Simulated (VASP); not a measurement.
## CdS: G0W0 quasiparticle levels with PBE

CdS:

```xyz
4
Lattice="4.1646 0.0000 0.0000 -2.0823 3.6067 0.0000 0.0000 0.0000 6.7660" Properties=species:S:1:pos:R:3 pbc="T T T"
Cd    0.0000    2.4044   -0.0065
Cd    2.0823    1.2022    3.3765
S     0.0000    2.4044    2.5438
S     2.0823    1.2022    5.9268
```

```json
{
  "Program": "VASP 6.6.1",
  "Task": "G0W0 quasiparticle levels",
  "Functional": "PBE",
  "Potentials or basis": "VASP PAW PBE potentials, release 64 (Cd_GW, S_GW)",
  "Cutoff": "500 eV",
  "k mesh": "6 × 6 × 2",
  "Occupations": "gaussian, width 0.01 eV",
  "Spin": "no spin polarisation",
  "Dipole correction": "no",
  "GW scheme": "G0W0",
  "GW iterations": "1",
  "Cutoff of the response function": "80",
  "Frequency points": "96",
  "Empty bands": "165",
  "Further INCAR settings": "ALGO = EVGW0; EDIFF = 1e-08; NBANDS = 183"
}
```

```json
{"Quasiparticle gap": "1.94 eV", "Least direct quasiparticle gap": "1.94 eV", "Band gap of the starting levels on the mesh": "1.17 eV", "Least direct gap of the starting levels on the mesh": "1.17 eV"}
```

Run time: 40 min on 1 thread of AMD EPYC 7R13 Processor (Zen 3), with other jobs on the host, peak memory 2.1 GiB.

Caveat: the k points lie up to 0.46 Å⁻¹ apart; bands, screening cutoff and mesh are small and nothing is extrapolated, so the quasiparticle values aren't converged.
